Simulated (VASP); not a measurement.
# I (Cmce) in VASP: notebook

The runs below take I through single point, relaxation of cell and atoms, with PBEsol.

Everything below comes from runs of VASP 6.6.1. Logs are shortened: lines on timing, memory, paths and dates and some standing lists are left out, and cuts for length are marked.

## Step 1: The cell of the first run

The structure is orthorhombic, space group Cmce (No. 64). Conventional cell: a = 7.488 Å, b = 4.399 Å, c = 9.622 Å, α = 90.00°, β = 90.00°, γ = 90.00°. I (site symmetry m) has 4 I at 2.81 to 3.72 Å within 3.8 Å.

## Step 2: Single point, PBEsol

INCAR reads:

```
SYSTEM = I
ALGO = Normal ; EDIFF = 1E-6
ENCUT = 520 ; GGA = PS
ISIF = 2 ; ISMEAR = -1
LASPH = .True. ; LCHARG = .False.
LREAL = .False. ; LWAVE = .False.
NBANDS = 22 ; NELM = 60
PREC = Accurate ; SIGMA = 0.05
```

KPOINTS reads:

```
k-points
0
Gamma
  7 7 3
  0 0 0
```

POSCAR reads:

```
I
1.0
    3.7438613508     -2.1994004256      0.0000000000
    3.7438613508      2.1994004256      0.0000000000
    0.0000000000      0.0000000000      9.6217962650
I
4
Direct
    0.6731321851      0.3268678149      0.3772788612
    0.1731321851      0.8268678149      0.1227211388
    0.3268678149      0.6731321851      0.6227211388
    0.8268678149      0.1731321851      0.8772788612
```

Potentials or basis: VASP PAW PBE potentials, release 64 (I).

The run is started by

```console
cat potpaw_PBE.64/I/POTCAR > POTCAR
mpirun -np 1 vasp_std > vasp.out
```

OUTCAR:

```text
SYSTEM = I
   EDIFF = 1E-6
   ENCUT = 520
   GGA = PS
   ISIF = 2
   ISMEAR = -1
   LASPH = .True.
   LREAL = .False.
   NELM = 60
   PREC = Accurate

 ion  position               nearest neighbor table
   1  0.673  0.327  0.377-   3 2.81   2 3.29   2 3.29
   2  0.173  0.827  0.123-   4 2.81   1 3.29   1 3.29
   3  0.327  0.673  0.623-   1 2.81   4 3.29   4 3.29
   4  0.827  0.173  0.877-   2 2.81   3 3.29   3 3.29

  LATTYP: Found a base centered orthorhombic cell.
 ALAT       =     4.3988008512
 B/A-ratio  =     1.7022190717
 C/A-ratio  =     2.1873680102

  Lattice vectors:

 A1 = (  -3.7438613508,  -2.1994004256,   0.0000000000)
 A2 = (   3.7438613508,  -2.1994004256,   0.0000000000)
 A3 = (   0.0000000000,   0.0000000000,   9.6217962650)

Analysis of symmetry for initial positions (statically):
=====================================================================
 Subroutine PRICEL returns:
 Original cell was already a primitive cell.

 Routine SETGRP: Setting up the symmetry group for a
 base centered orthorhombic supercell.

 Subroutine GETGRP returns: Found  8 space group operations
 (whereof  4 operations were pure point group operations)
 out of a pool of  8 trial point group operations.

The static configuration has the point symmetry C_2h.
 The point group associated with its full space group is D_2h.

Analysis of symmetry for dynamics (positions and initial velocities):
=====================================================================
 Subroutine PRICEL returns:
 Original cell was already a primitive cell.

 Routine SETGRP: Setting up the symmetry group for a
 base centered orthorhombic supercell.

 Subroutine GETGRP returns: Found  8 space group operations
 (whereof  4 operations were pure point group operations)
 out of a pool of  8 trial point group operations.

The dynamic configuration has the point symmetry C_2h.
 The point group associated with its full space group is D_2h.

 Subroutine INISYM returns: Found  8 space group operations
 (whereof  4 operations are pure point group operations),
 and found     1 'primitive' translations

----------------------------------------------------------------------------------------

                                     Primitive cell

  volume of cell :     158.4566

  direct lattice vectors                    reciprocal lattice vectors
     3.743861351 -2.199400426  0.000000000     0.133551954 -0.227334684  0.000000000
     3.743861351  2.199400426  0.000000000     0.133551954  0.227334684  0.000000000
     0.000000000  0.000000000  9.621796265     0.000000000  0.000000000  0.103930698

  length of vectors
     4.342103182  4.342103182  9.621796265     0.263661114  0.263661114  0.103930698

  position of ions in fractional coordinates (direct lattice)
     0.673132185  0.326867815  0.377278861
     0.173132185  0.826867815  0.122721139
     0.326867815  0.673132185  0.622721139
     0.826867815  0.173132185  0.877278861

  ion indices of the primitive-cell ions
   primitive index   ion index
                 1           1
                 2           2
                 3           3
                 4           4

----------------------------------------------------------------------------------------

 KPOINTS: k-points

Automatic generation of k-mesh.
 Grid dimensions read from file:
 generate k-points for:    7    7    3

 Generating k-lattice:

  Cartesian coordinates                     Fractional coordinates (reciprocal lattice)
     0.019078851 -0.032476383  0.000000000     0.142857143 -0.000000000  0.000000000
     0.019078851  0.032476383  0.000000000    -0.000000000  0.142857143  0.000000000
     0.000000000  0.000000000  0.034643566     0.000000000  0.000000000  0.333333333

  Length of vectors
     0.037665873  0.037665873  0.034643566

  Shift w.r.t. Gamma in fractional coordinates (k-lattice)
     0.000000000  0.000000000  0.000000000

 Subroutine IBZKPT returns following result:
 ===========================================

 Found     32 irreducible k-points:

 Following reciprocal coordinates:
            Coordinates               Weight
  0.000000  0.000000  0.000000      1.000000
  0.142857 -0.000000  0.000000      4.000000
  0.285714 -0.000000  0.000000      4.000000
  0.428571  0.000000  0.000000      4.000000
  0.142857  0.142857  0.000000      2.000000
  0.285714  0.142857  0.000000      4.000000
[... 16 lines left out ...]
  0.428571  0.142857  0.333333      8.000000
 -0.428571  0.142857  0.333333      8.000000
 [... further k-points ...]
   k-points           NKPTS =     32   k-points in BZ     NKDIM =     32   number of bands    NBANDS=     22
   number of dos      NEDOS =    301   number of ions     NIONS =      4
   total plane-waves  NPLWV =  73728
   dimension x,y,z NGX =    32 NGY =   32 NGZ =   72
   dimension x,y,z NGXF=    64 NGYF=   64 NGZF=  144
   ions per type =               4
   NGX,Y,Z   is equivalent  to a cutoff of  12.25, 12.25, 12.44 a.u.
[... 22 lines left out ...]
   NELECT =      28.0000    total number of electrons
   NUPDOWN=      -1.0000    fix difference up-down
   EMIN   =  10.00;   EMAX   =-10.00  energy-range for DOS
   EFERMI =   0.00;   METHOD = LEGACY
   ISMEAR =    -1;   SIGMA  =   0.05  broadening in eV -4-tet -1-fermi 0-gaus
   EFERMI_NEDOS =   21; number of points for ismear=-14 and -15
   IALGO  =     38    algorithm
   IMIX   =      4    mixing-type and parameters
     AMIX     =   0.40;   BMIX     =  1.00
     AMIX_MAG =   1.60;   BMIX_MAG =  1.00
  volume/ion in A,a.u.               =      39.61       267.33
  Fermi-wavevector in a.u.,A,eV,Ry     =   0.918666  1.736026 11.482588  0.843946
  Thomas-Fermi vector in A             =   2.043773
   LORBIT       =      0    0 simple, 1 ext, 2 COOP (PROOUT), +10 PAW based schemes
   GGA     = PS    functional components
   LHFCALC =     F    Hartree Fock is set to
   AEXX    =    0.0000 exact exchange contribution
   IVDW    =     0    specifies the selected vdW correction
   LEPSILON=     F    determine dielectric tensor
   LRPA    =     F    only Hartree local field effects (RPA)
 non-spin polarized calculation
  energy-cutoff  :      520.00
  volume of cell :      158.46
 maximum number of plane-waves:      4286
   NGX = 17   NGY = 17   NGZ = 35

 number of electron      27.9999995 magnetization

 Free energy of the ion-electron system (eV)
  ---------------------------------------------------
  ext. energy  EPLUGINS =         0.00000000
  ---------------------------------------------------
  free energy    TOTEN  =        -7.02329037 eV

  energy without entropy =       -7.02327006  energy(sigma->0) =       -7.02328021

 E-fermi :   3.6526     XC(G=0):  -8.5385

 val. band max:        3.2666609171   @ k =   0.0000   0.0000   0.0000
 cond. band min:       4.0811843551   @ k =  -0.4286   0.4286   0.0000
 fundamental gap:      0.8145234380
 Fermi energy:         3.6525531596

 k-point     1 :       0.0000    0.0000    0.0000
  band No.  band energies     occupation
      1     -10.5533      2.00000
      2      -9.6903      2.00000
      3      -9.0002      2.00000
      4      -7.4665      2.00000
      5      -1.5438      2.00000
      6       0.1637      2.00000
[... 14 lines left out ...]
     21      10.2946      0.00000
     22      11.1215      0.00000

 k-point     2 :       0.1429   -0.0000    0.0000
  band No.  band energies     occupation
      1     -10.4541      2.00000
      2      -9.6513      2.00000
      3      -8.9268      2.00000
      4      -7.5587      2.00000
      5      -1.5062      2.00000
      6      -0.1186      2.00000
[... 14 lines left out ...]
     21      10.2705      0.00000
     22      10.4438      0.00000

 k-point     3 :       0.2857   -0.0000    0.0000
  band No.  band energies     occupation
      1     -10.1857      2.00000
      2      -9.5824      2.00000
      3      -8.7314      2.00000
      4      -7.8161      2.00000
      5      -1.5639      2.00000
      6      -0.9698      2.00000
[... 14 lines left out ...]
     21      10.4805      0.00000
     22      11.3174      0.00000
[... 476 lines left out ...]
 k-point    23 :       0.4286    0.1429    0.3333
  band No.  band energies     occupation
      1      -9.9827      2.00000
      2      -9.7275      2.00000
      3      -8.3822      2.00000
      4      -7.9946      2.00000
      5      -1.4578      2.00000
      6      -1.0870      2.00000
[... 14 lines left out ...]
     21      10.6456      0.00000
     22      10.7842      0.00000

 k-point    24 :      -0.4286    0.1429    0.3333
  band No.  band energies     occupation
      1      -9.7450      2.00000
      2      -9.6647      2.00000
      3      -8.3506      2.00000
      4      -8.2445      2.00000
      5      -1.5206      2.00000
      6      -1.3518      2.00000
[... 14 lines left out ...]
     21      11.5286      0.00000
     22      12.0696      0.00000

 [... further k-points ...]

------------------------ aborting loop because EDIFF is reached ----------------------------------------

  FORCE on cell =-STRESS in cart. coord.  units (eV):
  Direction    XX          YY          ZZ          XY          YZ          ZX
  --------------------------------------------------------------------------------------
  -------------------------------------------------------------------------------------
  Total        0.0346042     -0.0098403     -0.0015299      0.0000000      0.0000000      0.0000000
  in kB        0.3498877     -0.0994967     -0.0154689      0.0000000      0.0000000      0.0000000
  external PRESSURE =       0.0783074 kB  Pullay stress =       0.0000000 kB

 VOLUME and BASIS-vectors are now :
 -----------------------------------------------------------------------------
  energy-cutoff  :      520.00
  volume of cell :      158.46
      direct lattice vectors                 reciprocal lattice vectors
     3.743861351 -2.199400426  0.000000000     0.133551954 -0.227334684  0.000000000
     3.743861351  2.199400426  0.000000000     0.133551954  0.227334684  0.000000000
     0.000000000  0.000000000  9.621796265     0.000000000  0.000000000  0.103930698

 POSITION                                       TOTAL-FORCE (eV/Angst)
 -----------------------------------------------------------------------------------
      3.74386     -0.76157      3.63010         0.000000     -0.001415     -0.001241
      3.74386      1.43783      1.18080         0.000000     -0.001415      0.001241
      3.74386      0.76157      5.99170         0.000000      0.001415      0.001241
      3.74386     -1.43783      8.44100         0.000000      0.001415     -0.001241
 -----------------------------------------------------------------------------------
    total drift:                               -0.000000      0.000000     -0.000000

  FREE ENERGIE OF THE ION-ELECTRON SYSTEM (eV)
  ---------------------------------------------------
  free  energy   TOTEN  =        -7.0232903739 eV

  energy  without entropy=       -7.0232700556  energy(sigma->0) =       -7.02328021
```

Wall time 2.4 min (1 thread of AMD EPYC, shared host); peak memory 0.25 GiB.

What came out:

```
Free energy            : -7.0233 eV
Pressure               : 0.0 GPa
Band gap on the k mesh : 0.81 eV (least direct gap 1.10 eV)
```

Caveat: the PAW data sets were made with another functional, which shifts forces and pressure a little; spin-orbit coupling is left out, which moves the levels of the heavy elements. A hybrid or GW would open this gap; PBEsol tends to underestimate it.

## Step 3: Relaxation of cell and atoms, PBEsol, target pressure 20 GPa, at which the enthalpy is minimised

This run uses another cell than the first one, of 42.63 Å³/atom.

INCAR reads:

```
PREC = Accurate ; ENCUT = 600
EDIFF = 1E-7 ; ISMEAR = -1
SIGMA = 0.05 ; LREAL = F
LASPH = T ; NELM = 100
ALGO = Normal ; ISIF = 3
LWAVE = F ; LCHARG = F
GGA = PS ; IBRION = 2
NSW = 80 ; EDIFFG = -0.02
PSTRESS = 200.0
```

KPOINTS reads:

```
Automatic mesh
0
Gamma
  7 7 3
```

POSCAR reads:

```
I
1.0
    3.6350350000     -2.3950200000      0.0000000000
    3.6350350000      2.3950200000      0.0000000000
    0.0000000000      0.0000000000      9.7934400000
I
4
Direct
    0.6493000000      0.3507000000      0.3844000000
    0.1493000000      0.8507000000      0.1156000000
    0.3507000000      0.6493000000      0.6156000000
    0.8507000000      0.1493000000      0.8844000000
```

Potentials or basis: VASP PAW PBE potentials, release 64 (I).

The run is started by

```console
cat potpaw_PBE.64/I/POTCAR > POTCAR
mpirun -np 1 vasp_std > vasp.out
```

It took 83 min on 1 thread of AMD EPYC, shared host; peak memory 0.36 GiB.

Results (log left out):

* Free energy: -4.6722 eV
* Relaxed volume: 24.70 Å³/atom
* Relaxed cell: a = 3.480 Å, b = 3.480 Å, c = 8.420 Å, α = 90.00°, β = 90.00°, γ = 75.71°
* Space group after relaxing (to 0.1 Å): I4/mmm (No. 139)
* Energy change on relaxing (the run minimises the enthalpy): +539.3 meV/atom
* Ionic steps: 44
* Pressure after relaxing: 20.0 GPa
* Largest force after relaxing: 0.006 eV/Å
* Band gap on the k mesh: zero (bands 14 and 15 overlap by 1.66 eV)

Forces in eV/Å, atoms in the order of the input:
```
I    0.000 -0.003 -0.006
I    0.000 -0.003  0.006
I    0.000  0.003  0.006
I    0.000  0.003 -0.006
```

Stress tensor (GPa, compression positive):
```
20.01  0.00  0.00
 0.00 20.09  0.00
 0.00  0.00 19.91
```

The path:
```
step  energy change (eV)  largest force (eV/Å)  pressure (GPa)  volume (Å³)
   1              0.0000                0.7645            0.08       170.52
   3              1.6194                4.6386           16.08       125.10
   5              6.2974                2.8726           50.53        84.06
   7              2.4333                0.9793           24.99       100.72
   9              1.7274                0.6388           18.41       105.42
  11              2.1485                0.5065           21.41       100.60
  13              1.7736                0.1599           18.43       102.92
  15              1.9269                0.0923           20.09       101.62
  17              1.9462                0.2228           19.89       101.41
  19              1.9484                0.1565           19.97       101.37
  21              2.0341                0.1342           20.32       100.50
  23              2.7028                0.1024           23.37        95.45
  25              2.3788                0.1724           21.65        97.32
  27              2.2664                0.1832           21.12        98.14
  29              2.2357                0.1553           20.57        98.37
  31              2.2097                0.1534           20.39        98.56
  33              2.0909                0.1379           19.41        99.47
  35              2.1565                0.1243           20.30        98.91
  37              2.0834                0.0629           19.50        99.43
  39              2.2035                0.0282           20.54        98.44
  41              2.1826                0.0130           20.13        98.59
  43              2.1516                0.0018           19.89        98.83
  44              2.1573                0.0063           20.00        98.79
```

Final structure:
```
I
1.0
     2.74742   -2.13527    0.00000
     2.74742    2.13527    0.00000
     0.00000    0.00000    8.41951
I
4
Cartesian
  2.7474 -1.0664 3.1576
  2.7474 1.0689 1.0522
  2.7474 1.0664 5.2619
  2.7474 -1.0689 7.3673
```

Levels at points of the mesh, in eV from the Fermi level:
| k point | band 12 | band 13 | band 14 | band 15 | band 16 | band 17 |
| --- | --- | --- | --- | --- | --- | --- |
| (0.00, 0.00, 0.00) | -0.49 | -0.49 | 0.62 | 1.95 | 2.00 | 2.24 |

Caveat: the cell is relaxed towards a set pressure, so the run minimises the enthalpy, not the energy; the volume moved by over 15 % at a fixed basis, so the end points are rough; this functional lacks dispersion, which holds the molecules together, so the pressure and a relaxed volume are unreliable; the PAW data sets were made with another functional, which shifts forces and pressure a little; spin-orbit coupling is left out, which moves the levels of the heavy elements.

## Step 4: Relaxation of cell and atoms, PBEsol, target pressure 30 GPa, at which the enthalpy is minimised

This run uses another cell than the first one, of 42.63 Å³/atom.

INCAR reads:

```
  PREC = Accurate
  ENCUT = 600
  EDIFF = 1E-6
  ISMEAR = -1
  SIGMA = 0.05
  LREAL = False
  LASPH = True
  NELM = 100
  ALGO = Normal
  ISIF = 3
  LWAVE = False
  LCHARG = False
  GGA = PS
  IBRION = 2
  NSW = 80
  EDIFFG = -0.02
  PSTRESS = 300.0
```

KPOINTS is that of step 3.

POSCAR is that of step 3.

The run is started by

```console
cat potpaw_PBE.64/I/POTCAR > POTCAR
mpirun -np 1 vasp_std > vasp.out
```

Run time: 78 min. Hardware: 1 thread of AMD EPYC, shared host; peak memory 0.37 GiB.

Results (log left out):

| Quantity | Value |
| --- | --- |
| Free energy | -3.4310 eV |
| Relaxed volume | 22.66 Å³/atom |
| Relaxed cell | a = 3.334 Å, b = 3.334 Å, c = 8.305 Å, α = 90.00°, β = 90.00°, γ = 79.14° |
| Space group after relaxing (to 0.1 Å) | Fmmm (No. 69) |
| Energy change on relaxing (the run minimises the enthalpy) | +849.6 meV/atom |
| Ionic steps | 46 |
| Pressure after relaxing | 30.0 GPa |
| Largest force after relaxing | 0.019 eV/Å |
| Band gap on the k mesh | zero (bands 14 and 15 overlap by 3.01 eV) |

Forces in eV/Å, atoms in the order of the input:
```
I    0.000 -0.007  0.017
I    0.000 -0.007 -0.017
I    0.000  0.007 -0.017
I    0.000  0.007  0.017
```

Stress tensor (GPa, compression positive):
```
29.97  0.00  0.00
 0.00 29.94  0.00
 0.00  0.00 30.07
```

The path:
```tsv
step	energy change (eV)	largest force (eV/Å)	pressure (GPa)	volume (Å³)
1	0.0000	0.7648	0.08	170.52
3	1.6494	5.0163	15.57	127.55
5	4.1091	8.1798	32.84	109.71
7	4.7845	2.1433	44.40	90.62
9	1.0585	0.3139	7.71	116.30
11	2.8384	0.9556	27.68	98.00
13	3.7715	0.7197	33.91	91.69
15	2.9143	0.3305	25.57	95.47
17	3.1203	0.1985	27.66	93.60
19	3.2466	0.2850	28.91	92.83
21	3.3476	0.1839	29.99	92.18
23	3.5236	0.2143	31.84	91.06
25	3.2353	0.6073	29.10	92.30
27	3.1486	0.7090	28.12	92.70
29	3.0585	0.8462	26.93	93.05
31	3.1908	0.7540	27.90	92.13
33	4.0492	0.1106	36.34	87.56
35	3.5130	0.3017	31.20	90.12
37	3.3765	0.0777	29.89	90.79
39	3.4041	0.0656	30.03	90.64
41	3.4373	0.0579	30.28	90.45
43	3.3901	0.0352	29.81	90.70
45	3.4090	0.0326	30.06	90.60
46	3.3985	0.0185	30.00	90.65
```

Final structure:
```
CELL_PARAMETERS angstrom
2.56988 -2.12379 0.00000
2.56988 2.12379 0.00000
0.00000 0.00000 8.30491
ATOMIC_POSITIONS crystal
I 0.74953 0.25047 0.37491
I 0.24953 0.75047 0.12509
I 0.25047 0.74953 0.62509
I 0.75047 0.24953 0.87491
```

Levels at points of the mesh, in eV from the Fermi level:
```csv
k point,band 11,band 12,band 13,band 14,band 15,band 16,band 17,band 18
"(0.00, 0.00, 0.00)",-1.98,-0.54,-0.53,1.48,2.00,2.27,2.35,3.17
```

Caveat: the cell is relaxed towards a set pressure, so the run minimises the enthalpy, not the energy; the volume moved by over 15 % at a fixed basis, so the end points are rough; this functional lacks dispersion, which holds the molecules together, so the pressure and a relaxed volume are unreliable; the PAW data sets were made with another functional, which shifts forces and pressure a little; spin-orbit coupling is left out, which moves the levels of the heavy elements.

## Step 5: Overview

```csv
task,cell,cutoff (eV),gap on the mesh (eV),pressure (GPa),largest force (eV/Å)
single point,"a = 4.342, b = 4.342, c = 9.622 Å, angles 90.0, 90.0, 60.9°, 4 atoms, atomic positions A",520,0.81,0.0,-
relaxation of cell and atoms,"relaxed to 20 GPa from a = 4.353, b = 4.353, c = 9.793 Å, angles 90.0, 90.0, 66.8°, 4 atoms, atomic positions B",600,none,20.0,0.01
relaxation of cell and atoms,"relaxed to 30 GPa from a = 4.353, b = 4.353, c = 9.793 Å, angles 90.0, 90.0, 66.8°, 4 atoms, atomic positions B",600,none,30.0,0.02
```

Alike in all rows: level PBEsol; potentials or basis VASP PAW PBE potentials, release 64 (I); no spin polarisation; k mesh 7 × 7 × 3; smearing fermi-dirac 0.05 eV.

Caveats: the PAW data sets were made with another functional, which shifts forces and pressure a little; spin-orbit coupling is left out, which moves the levels of the heavy elements; the cell is relaxed towards a set pressure, so the run minimises the enthalpy, not the energy (at least some runs); the volume moved by over 15 % at a fixed basis, so the end points are rough (at least some runs); this functional lacks dispersion, which holds the molecules together, so the pressure and a relaxed volume are unreliable (at least some runs).

Absolute energies hang on the potentials; compare differences alone.

The gap in the log of VASP goes by the Fermi energy; the results here count the filled bands.